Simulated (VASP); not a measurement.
# InSb (F-43m) in VASP: single point with PBE

Aim: the single point of InSb with PBE.

Program: VASP 6.6.1. These are calculated values, not measurements. Logs are shortened: lines on timing, memory, paths and dates and some standing lists are left out, and cuts for length are marked.

**1. The cell of the first run**

The structure is cubic, space group F-43m (No. 216). The conventional cell has a = 6.635 Å, b = 6.635 Å, c = 6.635 Å, α = 90.00°, β = 90.00°, γ = 90.00°. Within 3.8 Å of In (site symmetry -43m) lie 4 Sb at 2.87 Å. Sb (site symmetry -43m) has 4 In at 2.87 Å within 3.8 Å.

**2. Single point, PBE**

Input file POSCAR:

```
InSb
1.0
    0.0000000000      3.3175971497      3.3175971497
    3.3175971497      0.0000000000      3.3175971497
    3.3175971497      3.3175971497      0.0000000000
In Sb
1 1
Direct
    0.0000000000      0.0000000000      0.0000000000
    0.2500000000      0.2500000000      0.2500000000
```

Input file INCAR.step1:

```
  PREC = Accurate
  ENCUT = 400
  EDIFF = 1E-6
  ISMEAR = 0
  SIGMA = 0.1
  LREAL = F
  LASPH = T
  NELM = 120
  ALGO = Normal
  ISIF = 2
  LWAVE = F
  LCHARG = T
  GGA = PE
  NBANDS = 16
  GGA_COMPAT = F
  NEDOS = 2001
  LORBIT = 11
```

Input file KPOINTS.step1:

```
Automatic mesh
0
Gamma
  12 12 12
```

Input file INCAR.step2:

```
  PREC = Accurate
  ENCUT = 400
  EDIFF = 1E-6
  ISMEAR = -5
  SIGMA = 0.1
  LREAL = F
  LASPH = T
  NELM = 120
  ALGO = Normal
  ISIF = 2
  LWAVE = F
  LCHARG = F
  GGA = PE
  LORBIT = 11
  NBANDS = 16
  NEDOS = 2001
  ICHARG = 11
  GGA_COMPAT = F
```

Input file KPOINTS.step2:

```
Automatic mesh
0
Gamma
  18 18 18
```

Potentials or basis: VASP PAW PBE potentials, release 64 (In_d, Sb).

The run is started by

```
cat potpaw_PBE.64/In_d/POTCAR potpaw_PBE.64/Sb/POTCAR > POTCAR
cp INCAR.step1 INCAR
cp KPOINTS.step1 KPOINTS
mpirun -np 1 vasp_std > vasp.out
cp INCAR.step2 INCAR
cp KPOINTS.step2 KPOINTS
mpirun -np 1 vasp_std > vasp.out
```

OUTCAR:

```text
PREC = Accurate
   ENCUT = 400
   EDIFF = 1E-6
   ISMEAR = -5
   LREAL = F
   LASPH = T
   NELM = 120
   ISIF = 2
   GGA = PE
   LORBIT = 11
   ICHARG = 11

 ion  position               nearest neighbor table
   1  0.000  0.000  0.000-   2 2.87   2 2.87   2 2.87   2 2.87
   2  0.250  0.250  0.250-   1 2.87   1 2.87   1 2.87   1 2.87

  LATTYP: Found a face centered cubic cell.
 ALAT       =     6.6351942994

  Lattice vectors:

 A1 = (   0.0000000000,   3.3175971497,   3.3175971497)
 A2 = (   3.3175971497,   0.0000000000,   3.3175971497)
 A3 = (   3.3175971497,   3.3175971497,   0.0000000000)

Analysis of symmetry for initial positions (statically):
=====================================================================
 Subroutine PRICEL returns:
 Original cell was already a primitive cell.

 Routine SETGRP: Setting up the symmetry group for a
 face centered cubic supercell.

 Subroutine GETGRP returns: Found 24 space group operations
 (whereof 24 operations were pure point group operations)
 out of a pool of 48 trial point group operations.

The static configuration has the point symmetry T_d .

Analysis of symmetry for dynamics (positions and initial velocities):
=====================================================================
 Subroutine PRICEL returns:
 Original cell was already a primitive cell.

 Routine SETGRP: Setting up the symmetry group for a
 face centered cubic supercell.

 Subroutine GETGRP returns: Found 24 space group operations
 (whereof 24 operations were pure point group operations)
 out of a pool of 48 trial point group operations.

The dynamic configuration has the point symmetry T_d .

 Subroutine INISYM returns: Found 24 space group operations
 (whereof 24 operations are pure point group operations),
 and found     1 'primitive' translations

----------------------------------------------------------------------------------------

                                     Primitive cell

  volume of cell :      73.0299

  direct lattice vectors                    reciprocal lattice vectors
     0.000000000  3.317597150  3.317597150    -0.150711487  0.150711487  0.150711487
     3.317597150  0.000000000  3.317597150     0.150711487 -0.150711487  0.150711487
     3.317597150  3.317597150  0.000000000     0.150711487  0.150711487 -0.150711487

  length of vectors
     4.691790884  4.691790884  4.691790884     0.261039953  0.261039953  0.261039953

  position of ions in fractional coordinates (direct lattice)
     0.000000000  0.000000000  0.000000000
     0.250000000  0.250000000  0.250000000

  ion indices of the primitive-cell ions
   primitive index   ion index
                 1           1
                 2           2

----------------------------------------------------------------------------------------

 KPOINTS: Automatic mesh

Automatic generation of k-mesh.
 Grid dimensions read from file:
 generate k-points for:   18   18   18

 Generating k-lattice:

  Cartesian coordinates                     Fractional coordinates (reciprocal lattice)
    -0.008372860  0.008372860  0.008372860     0.055555556  0.000000000  0.000000000
     0.008372860 -0.008372860  0.008372860     0.000000000  0.055555556  0.000000000
     0.008372860  0.008372860 -0.008372860     0.000000000  0.000000000  0.055555556

  Length of vectors
     0.014502220  0.014502220  0.014502220

  Shift w.r.t. Gamma in fractional coordinates (k-lattice)
     0.000000000  0.000000000  0.000000000

 TETIRR: Found    806 inequivalent tetrahedra from    34992

 Subroutine IBZKPT returns following result:
 ===========================================

 Found    195 irreducible k-points:

 Following reciprocal coordinates:
            Coordinates               Weight
  0.000000  0.000000  0.000000      1.000000
  0.055556  0.000000  0.000000      8.000000
  0.111111  0.000000  0.000000      8.000000
  0.166667  0.000000  0.000000      8.000000
  0.222222  0.000000  0.000000      8.000000
  0.277778  0.000000  0.000000      8.000000
[... 16 lines left out ...]
 -0.277778  0.055556  0.000000     24.000000
 -0.222222  0.055556  0.000000     24.000000
 [... further k-points ...]
   k-points           NKPTS =    195   k-points in BZ     NKDIM =    195   number of bands    NBANDS=     16
   number of dos      NEDOS =   2001   number of ions     NIONS =      2
   total plane-waves  NPLWV =  32768
   dimension x,y,z NGX =    32 NGY =   32 NGZ =   32
   dimension x,y,z NGXF=    64 NGYF=   64 NGZF=   64
   ions per type =               1   1
   NGX,Y,Z   is equivalent  to a cutoff of  11.34, 11.34, 11.34 a.u.
   NGXF,Y,Z  is equivalent  to a cutoff of  22.68, 22.68, 22.68 a.u.
 SYSTEM =  unknown system
   PREC   = accura    normal or accurate (medium, high low for compatibility)
   ISTART =      0    job   : 0-new  1-cont  2-samecut
   ICHARG =     11    charge: 1-file 2-atom 10-const
   ISPIN  =      1    spin polarized calculation?
   LNONCOLLINEAR =      F non collinear calculations
   LSORBIT =      F    spin-orbit coupling
   LASPH  =      T    aspherical Exc in radial PAW
   ENCUT  =  400.0 eV  29.40 Ry    5.42 a.u.   7.65  7.65  7.65*2*pi/ulx,y,z
   NELM   =    120;   NELMIN=  2; NELMDL=  0     # of ELM steps
   EDIFF  = 0.1E-05   stopping-criterion for ELM
   LREAL  =      F    real-space projection
[... 7 lines left out ...]
   TEBEG  =    0.0;   TEEND  =   0.0 temperature during run
   PSTRESS=    0.0 pullay stress
   NELECT =      18.0000    total number of electrons
   NUPDOWN=      -1.0000    fix difference up-down
   EMIN   =  10.00;   EMAX   =-10.00  energy-range for DOS
   EFERMI =   0.00;   METHOD = LEGACY
   ISMEAR =    -5;   SIGMA  =   0.10  broadening in eV -4-tet -1-fermi 0-gaus
   EFERMI_NEDOS =   21; number of points for ismear=-14 and -15
   IALGO  =     38    algorithm
   IMIX   =      4    mixing-type and parameters
     AMIX     =   0.40;   BMIX     =  1.00
     AMIX_MAG =   1.60;   BMIX_MAG =  1.00
  volume/ion in A,a.u.               =      36.51       246.42
  Fermi-wavevector in a.u.,A,eV,Ry     =   1.026436  1.939683 14.334711  1.053572
  Thomas-Fermi vector in A             =   2.160329
   LORBIT       =     11    0 simple, 1 ext, 2 COOP (PROOUT), +10 PAW based schemes
   GGA     = PE    functional components
   LHFCALC =     F    Hartree Fock is set to
   AEXX    =    0.0000 exact exchange contribution
   IVDW    =     0    specifies the selected vdW correction
   LEPSILON=     F    determine dielectric tensor
   LRPA    =     F    only Hartree local field effects (RPA)
 non-spin polarized calculation
 Fermi weights with tetrahedron method with Bloechl corrections
  energy-cutoff  :      400.00
  volume of cell :       73.03
 maximum number of plane-waves:      1363

 number of electron      17.9999998 magnetization

 Free energy of the ion-electron system (eV)
  ---------------------------------------------------
  ext. energy  EPLUGINS =         0.00000000
  ---------------------------------------------------
  free energy    TOTEN  =        -6.95373754 eV

  energy without entropy =       -6.95373754  energy(sigma->0) =       -6.95373754

 E-fermi :   4.3797     XC(G=0):  -8.3832

 val. band max:        4.3783764835   @ k =   0.0000   0.0000   0.0000
 cond. band min:       4.3783767201   @ k =   0.0000   0.0000   0.0000
 fundamental gap:      0.0000002366
 Fermi energy:         4.3796542028

 k-point     1 :       0.0000    0.0000    0.0000
  band No.  band energies     occupation
      1     -10.0896      2.00000
      2     -10.0896      2.00000
      3     -10.0896      2.00000
      4     -10.0216      2.00000
      5     -10.0216      2.00000
      6      -5.9075      2.00000
[... 8 lines left out ...]
     15      12.5151      0.00000
     16      12.5151      0.00000

 k-point     2 :       0.0556    0.0000    0.0000
  band No.  band energies     occupation
      1     -10.0906      2.00000
      2     -10.0891      2.00000
      3     -10.0891      2.00000
      4     -10.0216      2.00000
      5     -10.0216      2.00000
      6      -5.8821      2.00000
[... 8 lines left out ...]
     15      12.2423      0.00000
     16      12.2423      0.00000

 k-point     3 :       0.1111    0.0000    0.0000
  band No.  band energies     occupation
      1     -10.0937      2.00000
      2     -10.0876      2.00000
      3     -10.0876      2.00000
      4     -10.0217      2.00000
      5     -10.0217      2.00000
      6      -5.8068      2.00000
[... 8 lines left out ...]
     15      11.8877      0.00000
     16      11.8877      0.00000

 k-point     4 :       0.1667    0.0000    0.0000
  band No.  band energies     occupation
      1     -10.0984      2.00000
      2     -10.0854      2.00000
      3     -10.0854      2.00000
      4     -10.0217      2.00000
      5     -10.0217      2.00000
      6      -5.6847      2.00000
[... 8 lines left out ...]
     15      11.6478      0.00000
     16      11.6478      0.00000
[... 324 lines left out ...]
 k-point    22 :      -0.3333    0.0556    0.0000
  band No.  band energies     occupation
      1     -10.1181      2.00000
      2     -10.0775      2.00000
      3     -10.0766      2.00000
      4     -10.0217      2.00000
      5     -10.0204      2.00000
      6      -5.0286      2.00000
[... 8 lines left out ...]
     15      11.8072      0.00000
     16      12.6822      0.00000

 k-point    23 :      -0.2778    0.0556    0.0000
  band No.  band energies     occupation
      1     -10.1129      2.00000
      2     -10.0797      2.00000
      3     -10.0784      2.00000
      4     -10.0222      2.00000
      5     -10.0207      2.00000
      6      -5.2371      2.00000
[... 8 lines left out ...]
     15      11.4475      0.00000
     16      12.2742      0.00000

 k-point    24 :      -0.2222    0.0556    0.0000
  band No.  band energies     occupation
      1     -10.1071      2.00000
      2     -10.0822      2.00000
      3     -10.0807      2.00000
      4     -10.0225      2.00000
      5     -10.0209      2.00000
      6      -5.4383      2.00000
[... 8 lines left out ...]
     15      11.3210      0.00000
     16      12.0237      0.00000

 [... further k-points ...]

------------------------ aborting loop because EDIFF is reached ----------------------------------------

  FORCE on cell =-STRESS in cart. coord.  units (eV):
  Direction    XX          YY          ZZ          XY          YZ          ZX
  --------------------------------------------------------------------------------------
  -------------------------------------------------------------------------------------
  Total       -0.0101823     -0.0101823     -0.0101823      0.0000000      0.0000000     -0.0000000
  in kB       -0.2233859     -0.2233859     -0.2233859      0.0000000      0.0000000     -0.0000000
  external PRESSURE =      -0.2233859 kB  Pullay stress =       0.0000000 kB

 VOLUME and BASIS-vectors are now :
 -----------------------------------------------------------------------------
  energy-cutoff  :      400.00
  volume of cell :       73.03
      direct lattice vectors                 reciprocal lattice vectors
     0.000000000  3.317597150  3.317597150    -0.150711487  0.150711487  0.150711487
     3.317597150  0.000000000  3.317597150     0.150711487 -0.150711487  0.150711487
     3.317597150  3.317597150  0.000000000     0.150711487  0.150711487 -0.150711487

 POSITION                                       TOTAL-FORCE (eV/Angst)
 -----------------------------------------------------------------------------------
      0.00000      0.00000      0.00000        -0.000000     -0.000000     -0.000000
      1.65880      1.65880      1.65880         0.000000      0.000000      0.000000
 -----------------------------------------------------------------------------------
    total drift:                                0.000000      0.000000      0.000000

  FREE ENERGIE OF THE ION-ELECTRON SYSTEM (eV)
  ---------------------------------------------------
  free  energy   TOTEN  =        -6.9537375418 eV

  energy  without entropy=       -6.9537375418  energy(sigma->0) =       -6.95373754

 total charge

# of ion       s       p       d       tot
------------------------------------------
    1        0.875   0.652   9.859  11.387
    2        1.143   1.295   0.017   2.455
--------------------------------------------------
tot          2.018   1.947   9.876  13.842
```

It took 2.1 min on 1 thread of Intel Xeon (Emerald Rapids), shared host; peak memory 0.29 GiB.

What came out:

```yaml
Valence_electrons_inside_the_program's_atomic_spheres: In 11.39; Sb 2.46
```

Levels at points of the mesh, in eV from the Fermi level:
| k point | band 5 | band 6 | band 7 | band 8 | band 9 | band 10 | band 11 | band 12 | band 13 | band 14 |
| --- | --- | --- | --- | --- | --- | --- | --- | --- | --- | --- |
| (0.00, 0.00, 0.00) | -14.40 | -10.29 | -0.59 | 0.00 | 0.00 | 0.00 | 2.96 | 2.96 | 2.96 | 5.66 |
| (0.50, 0.00, 0.00) | -14.40 | -9.09 | -5.30 | -0.90 | -0.90 | 0.42 | 3.80 | 3.80 | 6.12 | 7.88 |
| (0.50, 0.50, 0.00) | -14.39 | -8.57 | -5.62 | -2.04 | -2.04 | 1.36 | 1.47 | 7.73 | 7.73 | 8.34 |

Caveat: spin-orbit coupling is left out, which moves the levels of the heavy elements.
